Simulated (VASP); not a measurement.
Write the native input for VASP 6.6.1 that does the following.

- Task: single point
- Functional: PBE
- Potentials or basis: VASP PAW PBE potentials, release 64 (Ti_sv, H)
- Cutoff: 520 eV
- k mesh: 6 × 6 × 1
- Occupations: gaussian, width 0.1 eV
- Spin: no spin polarisation
- Dipole correction: yes
- Further INCAR settings: ALGO = Normal; EDIFF = 1e-06; NBANDS = 47

The structure of Ti3H lies in POSCAR:

```
Ti3H
1.0
    4.6037402166      0.0000000000      0.0000000000
   -2.3018701083      3.9869559800      0.0000000000
    0.0000000000      0.0000000000     22.4968207969
Ti H
6 2
Direct
    0.6666666667      0.3333333333      0.1778029010
    0.3333333333      0.6666666667      0.2195747826
    0.0000000000      0.0000000000      0.2613466643
    0.6666666667      0.3333333333      0.2980472831
    0.3333333333      0.6666666667      0.3304570154
    0.0000000000      0.0000000000      0.3776898467
    0.2592793429      0.7407206571      0.3976926730
    0.4073873238      0.5926126762      0.3976926730
```

These files were run (other wordings do the same):

INCAR

```
SYSTEM = Ti3H
PREC     = Accurate       ! precision mode
ENCUT    = 520            ! plane-wave cutoff, eV
EDIFF    = 1E-6           ! SCF threshold, eV
ISMEAR   = 0              ! smearing method
SIGMA    = 0.1            ! smearing width, eV
LREAL    = .False.        ! projectors in reciprocal space
LASPH    = .True.         ! aspherical terms in the spheres
NELM     = 60             ! most SCF steps
ALGO     = Normal         ! electronic algorithm
ISIF     = 2              ! what is computed and relaxed
LWAVE    = .False.        ! write WAVECAR
LCHARG   = .False.        ! write CHGCAR
LDIPOL   = .True.       
IDIPOL   = 3            
DIPOL    = 0.5 0.5 0.308
GGA      = PE             ! functional
NBANDS   = 47             ! bands
```

KPOINTS

```
Automatic mesh
0
Gamma
  6 6 1
  0 0 0
```

Potentials or basis: VASP PAW PBE potentials, release 64 (Ti_sv, H).

The run is started by

```bash
$ cat potpaw_PBE.64/Ti_sv/POTCAR potpaw_PBE.64/H/POTCAR > POTCAR
$ mpirun -np 1 vasp_std > vasp.out
```

It gave:

The largest force is 2.585 eV/Å. The band gap on the k mesh is zero (bands 37 and 38 overlap by 0.14 eV).

Wall time 8.3 min on 1 thread of Intel(R) Xeon(R) 6975P-C (Granite Rapids), on a shared host, peak memory 0.56 GiB.
